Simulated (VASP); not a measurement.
# GaSi11N15 (a cell with a defect) in VASP: a series of runs

Aim: see how the results for GaSi11N15 (a cell with a defect) move with the level of theory and the settings. Levels: PBE, LDA. Tasks: single point.

All numbers are computed with VASP 6.6.1; they aren't measurements. Logs are shortened: lines on timing, memory, paths and dates and some standing lists are left out, and cuts for length are marked.

## Step 1: The cell of the first run

The cell holds a defect, 27 atoms: a = 7.663 Å, b = 7.663 Å, c = 5.852 Å, α = 90.00°, β = 90.00°, γ = 120.00°.

## Step 2: Single point, PBE

Contents of INCAR:

```
SYSTEM = GaSi11N15
PREC = Accurate
ENCUT = 520
EDIFF = 1E-6
ISMEAR = -1
SIGMA = 0.01
LREAL = .False.
LASPH = .True.
NELM = 120
ALGO = Normal
ISIF = 2
LWAVE = .False.
LCHARG = .False.
GGA = PE
NBANDS = 85
NELECT = 130.0
GGA_COMPAT = .False.
```

Contents of KPOINTS:

```
Automatic mesh
0
Gamma
  1 1 1
  0.25 0.25 0.25
```

Contents of POSCAR:

```
GaSi11N15
1.0
    7.6633883300      0.0000000000      0.0000000000
   -3.8316941700      6.6366889800      0.0000000000
    0.0000000000      0.0000000000      5.8522780000
Si N Ga
11 15 1
Direct
    0.2269995462      0.8124066106      0.3614677908
    0.4030506298      0.2277706556      0.1274696793
    0.8134011941      0.5808238131      0.1273500678
    0.1766974748      0.4103243362      0.3667317240
    0.5935965081      0.7648286691      0.3686323514
    0.7684756230      0.1804298806      0.1264972375
    0.2266020499      0.8121842106      0.8900117185
    0.9221351862      0.7251246841      0.6264782705
    0.1774097236      0.4105848576      0.8838301940
    0.5935910107      0.7656650802      0.8810669965
    0.8095961244      0.1160271338      0.6252626755
    0.3376254330      0.6672825883      0.3771379282
    0.6583210559      0.3252897652      0.1316919668
    0.9656824444      0.6560373724      0.3654997251
    0.3024285669      0.9673816295      0.1258902943
    0.6727653186      0.7007268254      0.1247290371
    0.3325208180      0.3112725346      0.3580026444
    0.0269606457      0.3383539604      0.1247196391
    0.6983421342      0.0283665546      0.3706394331
    0.3374933985      0.6674504430      0.8677180066
    0.9646830381      0.6564740359      0.8883075958
    0.2196164864      0.9204650118      0.6261137971
    0.7048554100      0.7406057471      0.6253875841
    0.3353311914      0.3133149687      0.8958651657
    0.0379385471      0.3235393442      0.6256235606
    0.6969513923      0.0300802103      0.8797059880
    0.3306343790      0.1988325811      0.6270671011
```

Potentials or basis: VASP PAW PBE potentials, release 64 (Si, N, Ga_d).

On the command line:

```console
$ cat potpaw_PBE.64/Si/POTCAR potpaw_PBE.64/N/POTCAR potpaw_PBE.64/Ga_d/POTCAR > POTCAR
$ mpirun -np 1 vasp_std > vasp.out
```

OUTCAR:

```text
SYSTEM = GaSi11N15
   PREC = Accurate
   ENCUT = 520
   EDIFF = 1E-6
   ISMEAR = -1
   LREAL = .False.
   LASPH = .True.
   NELM = 120
   ISIF = 2
   GGA = PE
   NELECT = 130.0

 ion  position               nearest neighbor table
   1  0.227  0.812  0.361-  12 1.70  15 1.72  14 1.75  22 1.77   8 2.60   7 2.76   4 2.91   5 3.01
                             3 3.07   2 3.09   7 3.09
   2  0.403  0.228  0.127-  17 1.69  24 1.70  13 1.71  15 1.74   3 2.95  27 2.96  27 2.97   6 3.00
                             4 3.06   9 3.07   1 3.09   7 3.10
   3  0.813  0.581  0.127-  13 1.71  14 1.72  21 1.72  16 1.73   6 2.91   2 2.95   5 3.03  10 3.05
                             1 3.07   7 3.08   8 3.09   8 3.10
   4  0.177  0.410  0.367-  17 1.71  12 1.72  18 1.73  25 1.78   9 2.83  27 2.87   1 2.91   5 2.98
                            11 2.99   9 3.03   2 3.06   6 3.06
   5  0.594  0.765  0.369-  12 1.72  16 1.72  19 1.76  23 1.78  11 2.79  10 2.85   4 2.98  10 3.00
                             1 3.01   3 3.03   8 3.08   6 3.11
   6  0.768  0.180  0.126-  13 1.70  18 1.73  19 1.75  26 1.76   3 2.91   2 3.00  11 3.00  11 3.02
                             4 3.06   9 3.07   5 3.11  10 3.11
   7  0.227  0.812  0.890-  20 1.71  15 1.72  21 1.75  22 1.77   8 2.59   1 2.76   9 2.91  10 3.01
                             3 3.08   1 3.09   2 3.10
   8  0.922  0.725  0.626-  14 1.70  21 1.70  23 1.73  22 2.01   7 2.59   1 2.60  10 3.07   5 3.08
                             3 3.09   3 3.10
   9  0.177  0.411  0.884-  24 1.71  20 1.72  18 1.73  25 1.78   4 2.83  27 2.86   7 2.91  10 2.98
                            11 2.99   4 3.03   2 3.07   6 3.07
  10  0.594  0.766  0.881-  20 1.72  16 1.72  26 1.77  23 1.78  11 2.78   5 2.85   9 2.98   5 3.00
                             7 3.01   3 3.05   8 3.07   6 3.11
  11  0.810  0.116  0.625-  25 1.68  19 1.68  26 1.68  10 2.78   5 2.79   4 2.99   9 2.99   6 3.00
                             6 3.02
  12  0.338  0.667  0.377-   1 1.70   5 1.72   4 1.72
  13  0.658  0.325  0.132-   6 1.70   3 1.71   2 1.71
  14  0.966  0.656  0.365-   8 1.70   3 1.72   1 1.75
  15  0.302  0.967  0.126-   1 1.72   7 1.72   2 1.74
  16  0.673  0.701  0.125-   5 1.72  10 1.72   3 1.73
  17  0.333  0.311  0.358-   2 1.69   4 1.71  27 1.79
  18  0.027  0.338  0.125-   9 1.73   6 1.73   4 1.73
  19  0.698  0.028  0.371-  11 1.68   6 1.75   5 1.76
  20  0.337  0.667  0.868-   7 1.71  10 1.72   9 1.72
  21  0.965  0.656  0.888-   8 1.70   3 1.72   7 1.75
  22  0.220  0.920  0.626-   7 1.77   1 1.77  27 1.86   8 2.01
  23  0.705  0.741  0.625-   8 1.73  10 1.78   5 1.78
  24  0.335  0.313  0.896-   2 1.70   9 1.71  27 1.79
  25  0.038  0.324  0.626-  11 1.68   9 1.78   4 1.78
  26  0.697  0.030  0.880-  11 1.68   6 1.76  10 1.77
  27  0.331  0.199  0.627-  17 1.79  24 1.79  22 1.86   9 2.86   4 2.87   2 2.96   2 2.97

  LATTYP: Found a hexagonal cell.
 ALAT       =     7.6633883300
 C/A-ratio  =     0.7636671597

  Lattice vectors:

[... 173 lines left out ...]
   NUPDOWN=      -1.0000    fix difference up-down
   EMIN   =  10.00;   EMAX   =-10.00  energy-range for DOS
   EFERMI =   0.00;   METHOD = LEGACY
   ISMEAR =    -1;   SIGMA  =   0.01  broadening in eV -4-tet -1-fermi 0-gaus
   EFERMI_NEDOS =   21; number of points for ismear=-14 and -15
   IALGO  =     38    algorithm
   IMIX   =      4    mixing-type and parameters
     AMIX     =   0.40;   BMIX     =  1.00
     AMIX_MAG =   1.60;   BMIX_MAG =  1.00
  volume/ion in A,a.u.               =      11.02        74.39
  Fermi-wavevector in a.u.,A,eV,Ry     =   1.242101  2.347230 20.991267  1.542815
  Thomas-Fermi vector in A             =   2.376470
   LORBIT       =      0    0 simple, 1 ext, 2 COOP (PROOUT), +10 PAW based schemes
   GGA     = PE    functional components
   LHFCALC =     F    Hartree Fock is set to
   AEXX    =    0.0000 exact exchange contribution
   IVDW    =     0    specifies the selected vdW correction
   LEPSILON=     F    determine dielectric tensor
   LRPA    =     F    only Hartree local field effects (RPA)
 non-spin polarized calculation
  energy-cutoff  :      520.00
  volume of cell :      297.64
 maximum number of plane-waves:      8005
 NGX is ok and might be reduce to    60
   NGX = 29   NGY = 29   NGZ = 21

 number of electron     129.9999997 magnetization

 Free energy of the ion-electron system (eV)
  ---------------------------------------------------
  ext. energy  EPLUGINS =         0.00000000
  ---------------------------------------------------
  free energy    TOTEN  =      -226.87055025 eV

  energy without entropy =     -226.87055025  energy(sigma->0) =     -226.87055025

 E-fermi :   5.9009     XC(G=0): -10.4545

 val. band max:        5.6451161449   @ k =   0.2500   0.2500   0.2500
 cond. band min:       9.1266923310   @ k =   0.5000  -0.2500   0.2500
 fundamental gap:      3.4815761861
 Fermi energy:         5.9008965431

 k-point     1 :       0.2500    0.2500    0.2500
  band No.  band energies     occupation
      1     -11.6032      2.00000
      2     -11.1323      2.00000
      3     -10.8857      2.00000
      4     -10.1934      2.00000
      5     -10.0537      2.00000
      6      -9.8268      2.00000
[... 469 lines left out ...]
     76      12.3712      0.00000
     77      12.4392      0.00000
 [bands above 77 left out]

------------------------ aborting loop because EDIFF is reached ----------------------------------------

  FORCE on cell =-STRESS in cart. coord.  units (eV):
  Direction    XX          YY          ZZ          XY          YZ          ZX
  --------------------------------------------------------------------------------------
  -------------------------------------------------------------------------------------
  Total       -8.7887662     -2.5972001     -4.5209586     -4.1057149      0.0097729     -0.1228994
  in kB      -47.3087251    -13.9803723    -24.3357013    -22.1005011      0.0526063     -0.6615504
  external PRESSURE =     -28.5415996 kB  Pullay stress =       0.0000000 kB

 VOLUME and BASIS-vectors are now :
 -----------------------------------------------------------------------------
  energy-cutoff  :      520.00
  volume of cell :      297.64
      direct lattice vectors                 reciprocal lattice vectors
     7.663388330  0.000000000  0.000000000     0.130490582  0.075338772  0.000000000
    -3.831694170  6.636688980  0.000000000     0.000000000  0.150677545  0.000000000
     0.000000000  0.000000000  5.852278000     0.000000000  0.000000000  0.170873632

 POSITION                                       TOTAL-FORCE (eV/Angst)
 -----------------------------------------------------------------------------------
     -1.37331      5.39169      2.11541        -0.072770     -0.060964      0.035639
      2.21599      1.51164      0.74599        -0.071985      0.098892     -0.038475
      4.00787      3.85475      0.74529        -0.019758     -0.059287     -0.039540
     -0.21814      2.72320      2.14622        -0.021764      0.016149      0.000421
      1.61837      5.07593      2.15734         0.054550     -0.067783      0.030357
      5.19777      1.19746      0.74030         0.081323      0.067622     -0.095969
[... 19 lines left out ...]
      5.22575      0.19963      5.14828         0.007751      0.017162      0.090733
      1.77191      1.31959      3.66977        -0.031383      0.049917      0.012359
 -----------------------------------------------------------------------------------
    total drift:                               -0.000504     -0.000077      0.000954

  FREE ENERGIE OF THE ION-ELECTRON SYSTEM (eV)
  ---------------------------------------------------
  free  energy   TOTEN  =      -226.8705502461 eV

  energy  without entropy=     -226.8705502461  energy(sigma->0) =     -226.87055025
```

OSZICAR:

```text
N       E                     dE             d eps       ncg     rms          rms(c)
DAV:   1     0.110189235016E+04    0.11019E+04   -0.58417E+04  1052   0.159E+03
DAV:   2    -0.866796556764E+02   -0.11886E+04   -0.10998E+04  1268   0.405E+02
DAV:   3    -0.249374213959E+03   -0.16269E+03   -0.15947E+03  1138   0.152E+02
DAV:   4    -0.258506417393E+03   -0.91322E+01   -0.90526E+01  1344   0.384E+01
DAV:   5    -0.258833205830E+03   -0.32679E+00   -0.32558E+00  1296   0.675E+00    0.403E+01
DAV:   6    -0.227101791709E+03    0.31731E+02   -0.11336E+02  1584   0.481E+01    0.174E+01
DAV:   7    -0.227015055255E+03    0.86736E-01   -0.96622E+00  1296   0.111E+01    0.882E+00
DAV:   8    -0.226879252762E+03    0.13580E+00   -0.10281E+00  1328   0.542E+00    0.304E+00
DAV:   9    -0.226863317462E+03    0.15935E-01   -0.17715E-01  1592   0.381E+00    0.576E-01
DAV:  10    -0.226867261069E+03   -0.39436E-02   -0.40574E-02  1264   0.103E+00    0.376E-01
DAV:  11    -0.226869657212E+03   -0.23961E-02   -0.55248E-03  1192   0.379E-01    0.184E-01
DAV:  12    -0.226870344585E+03   -0.68737E-03   -0.10824E-03  1352   0.249E-01    0.630E-02
DAV:  13    -0.226870502248E+03   -0.15766E-03   -0.30002E-04  1184   0.834E-02    0.290E-02
DAV:  14    -0.226870534528E+03   -0.32280E-04   -0.73044E-05  1280   0.382E-02    0.153E-02
DAV:  15    -0.226870547444E+03   -0.12915E-04   -0.18854E-05  1160   0.173E-02    0.548E-03
DAV:  16    -0.226870549591E+03   -0.21477E-05   -0.32219E-06  1072   0.921E-03    0.282E-03
DAV:  17    -0.226870550246E+03   -0.65489E-06   -0.77958E-07   776   0.626E-03
   1 F= -.22687055E+03 E0= -.22687055E+03  d E =-.126364E-11
```

Wall time 5.5 min (1 thread of Intel Xeon 8481C, shared host); peak memory 0.48 GiB.

Results:

```
Free energy   : -226.8706 eV
Largest force : 0.177 eV/Å
```

Forces on the atoms (eV/Å):
```
Si  -0.073 -0.061  0.036
Si  -0.072  0.099 -0.038
Si  -0.020 -0.059 -0.040
Si  -0.022  0.016  0.000
Si   0.055 -0.068  0.030
Si   0.081  0.068 -0.096
Si  -0.047 -0.077  0.031
Si   0.034 -0.056  0.004
Si   0.019  0.016 -0.011
Si   0.031 -0.060  0.010
Si   0.068  0.101  0.036
N   -0.036 -0.031  0.086
N    0.064  0.084 -0.094
N   -0.018  0.073  0.049
N    0.019 -0.078 -0.022
N    0.001  0.011  0.042
N    0.051 -0.030 -0.054
N   -0.103 -0.082  0.071
N   -0.029  0.124 -0.035
N   -0.026 -0.008  0.077
N    0.095  0.066 -0.133
N    0.080  0.078 -0.017
N   -0.101 -0.003 -0.011
N    0.003 -0.054 -0.006
N   -0.031 -0.135 -0.018
N    0.008  0.017  0.091
Ga  -0.031  0.050  0.012
```

Levels at points of the mesh, in eV from the Fermi level:
| k point | band 63 | band 64 | band 65 | band 66 | band 67 | band 68 |
| --- | --- | --- | --- | --- | --- | --- |
| (0.25, 0.25, 0.25) | -0.71 | -0.38 | -0.26 | 3.25 | 3.85 | 4.75 |

Caveat: the cell carries a net charge on a neutralising background, which shifts energy and pressure; the cell is charged against a uniform background, so pressure and absolute levels hang on convention.

(Continued in part 2 of 2.)
